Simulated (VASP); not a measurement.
Wanted: the native input for a VASP 6.6.1 run.

```yaml
Task: single point
Functional: r2SCAN
Potentials_or_basis: VASP PAW PBE potentials, release 64 (Ga_d, N)
Cutoff: 520 eV
k_mesh: 10 × 10 × 3
Occupations: gaussian, width 0.05 eV
Spin: no spin polarisation
Dipole_correction: no
Further_INCAR_settings: ALGO = Normal; EDIFF = 1e-06; NBANDS = 46
```

GaN:

```
CELL_PARAMETERS angstrom
-3.18000 0.00000 0.00000
-1.59000 -2.75396 0.00000
-3.57750 -2.06547 10.33200
ATOMIC_POSITIONS crystal
Ga 0.65365 0.65365 0.90625
Ga 0.02865 0.02865 0.40625
Ga 0.54948 0.54948 0.15625
Ga 0.17448 0.17448 0.65625
N 0.26302 0.26302 0.09375
N 0.88802 0.88802 0.59375
N 0.40885 0.40885 0.34375
N 0.03385 0.03385 0.84375
```

One way to write it, as run:

POSCAR

```
GaN
1.0
   -3.1799996605      0.0000000000      0.0000000000
   -1.5899998302     -2.7539604900      0.0000000000
   -3.5774996180     -2.0654703675     10.3320000000
Ga N
4 4
Direct
   -0.3463541667     -0.3463541667      0.9062500000
    0.0286458333      0.0286458333      0.4062500000
    0.5494791667      0.5494791667      0.1562500000
    0.1744791667      0.1744791667      0.6562500000
    0.2630208333      0.2630208333      0.0937500000
   -0.1119791667     -0.1119791667      0.5937500000
    0.4088541667      0.4088541667      0.3437500000
    0.0338541667      0.0338541667      0.8437500000
```

INCAR.step1

```
SYSTEM = GaN
PREC = Accurate
ENCUT = 520
ISMEAR = 0
SIGMA = 0.05
LREAL = .FALSE.
LASPH = .TRUE.
NELM = 100
NBANDS = 46
GGA = PE
ALGO = Normal
EDIFF = 1E-4
LWAVE = .TRUE.
LCHARG = .FALSE.
```

INCAR.step2

```
SYSTEM = GaN
PREC = Accurate
ENCUT = 520
EDIFF = 1E-6
ISMEAR = 0
SIGMA = 0.05
LREAL = .FALSE.
LASPH = .TRUE.
NELM = 100
ALGO = Normal
ISIF = 2
LWAVE = .FALSE.
LCHARG = .TRUE.
METAGGA = R2SCAN
LMIXTAU = .TRUE.
LELF = .TRUE.
LVHAR = .TRUE.
NBANDS = 46
ISTART = 1
```

KPOINTS

```
regular mesh
0
G
  10 10 3
  0 0 0
```

Potentials or basis: VASP PAW PBE potentials, release 64 (Ga_d, N).

Launch:

```bash
$ cat potpaw_PBE.64/Ga_d/POTCAR potpaw_PBE.64/N/POTCAR > POTCAR
$ cp INCAR.step1 INCAR
$ mpirun -np 1 vasp_std > vasp.out
$ cp INCAR.step2 INCAR
$ mpirun -np 1 vasp_std > vasp.out
```

It gave:

The pressure is 0.5 GPa. The largest force is 0.987 eV/Å and the band gap on the k mesh is 1.75 eV, direct.

Caveat: the PAW data sets were made with another functional, which shifts forces and pressure a little.

Wall time 14 min on 1 thread of Intel(R) Xeon(R) Platinum 8488C (Sapphire Rapids) (shared host), peak memory 0.39 GiB.
